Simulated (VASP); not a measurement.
NiO: single point with r2SCAN

Crystal: NiO.

```
Ni O
1.0
     0.00000    2.10500    2.10500
     2.10500    0.00000    2.10500
     2.10500    2.10500    0.00000
Ni O
1 1
Direct
  0.03700 0.01850 0.01233
  0.53700 0.51850 0.51233
```

```json
{
  "Program": "VASP 6.6.1",
  "Task": "single point",
  "Functional": "r2SCAN",
  "Potentials or basis": "VASP PAW PBE potentials, release 64 (Ni, O)",
  "Cutoff": "660 eV",
  "k mesh": "2 × 2 × 2",
  "Occupations": "fermi-dirac, width 0.1 eV",
  "Spin": "no spin polarisation"
}
```

```yaml
Pressure: -21.0 GPa
Band_gap_on_the_k_mesh: zero (band 8 reaches 8.98 eV, above the bottom of band 9 at 6.33 eV)
```

Levels at points of the mesh, in eV from the Fermi level:
```
           k point  band 7  band 8  band 9  band 10  band 11  band 12
(0.00, 0.00, 0.00)   -2.40   -1.71   -1.71     1.35    17.84    18.97
(0.50, 0.00, 0.00)   -1.27    0.94    0.94     5.54     9.97    14.17
(0.50, 0.50, 0.00)   -1.37   -1.32   -0.84     6.26    10.56    12.26
```

Run time: 15 s on 1 thread of Intel(R) Xeon(R) Platinum 8488C (Sapphire Rapids), with other jobs on the host, peak memory 0.15 GiB.

Caveat: the k points lie up to 1.29 Å⁻¹ apart; the PAW data sets were made with another functional, which shifts forces and pressure a little; the run has no spin polarisation; semilocal functionals often make such compounds metallic where correlation or magnetic order opens a gap, which also shifts bond lengths. Spin polarisation is off, so any magnetic state and its effect on volume and gap are missing.
